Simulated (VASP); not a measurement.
Set up this calculation in VASP 6.6.1, as the native input.

```yaml
Task: single point
Functional: PBE
Potentials_or_basis: VASP PAW PBE potentials, release 64 (Al, Cu)
Cutoff: 520 eV
k_mesh: 18 × 18 × 4
Occupations: gaussian, width 0.1 eV
Spin: no spin polarisation
Dipole_correction: no
Further_INCAR_settings: ALGO = Fast; EDIFF = 1e-07; NBANDS = 22
```

The structure of Al5Cu lies in POSCAR:

```
Al5Cu
1.0
    2.8445970699     -0.0000000289      0.0000000000
   -1.4222985100      2.4634933405      0.0000000000
    0.0000000000      0.0000000000     13.3656923000
Al Cu
5 1
Direct
    0.0000000000      0.0000000000      0.0000000000
    0.3333333333      0.6666666667      0.8251470000
    0.6666666667      0.3333333333      0.6507920000
    0.3333333333      0.6666666667      0.3492080000
    0.6666666667      0.3333333333      0.1748530000
    0.0000000000      0.0000000000      0.5000000000
```

These files were run (other wordings do the same):

INCAR

```
SYSTEM = Al5Cu
PREC = Accurate
ENCUT = 520
EDIFF = 1E-7
ISMEAR = 0
SIGMA = 0.1
LREAL = .False.
LASPH = .True.
NELM = 60
ALGO = Fast
ISIF = 2
LWAVE = .False.
LCHARG = .True.
GGA = PE
LELF = .True.
LVHAR = .True.
NBANDS = 22
```

KPOINTS

```
regular mesh
0
Gamma
  18 18 4
  0 0 0
```

Potentials or basis: VASP PAW PBE potentials, release 64 (Al, Cu).

The run is started by

```bash
$ cat potpaw_PBE.64/Al/POTCAR potpaw_PBE.64/Cu/POTCAR > POTCAR
$ mpirun -np 1 vasp_std > vasp.out
```

Results of the run:

```json
{
  "Pressure": "0.1 GPa",
  "Largest force": "0.021 eV/Å",
  "Band gap on the k mesh": "zero (bands 13 and 14 overlap by 4.11 eV)"
}
```

Wall time 5.6 min on 1 thread of Oxide Virtual Turin-like Processor, with other jobs on the host, peak memory 0.37 GiB.
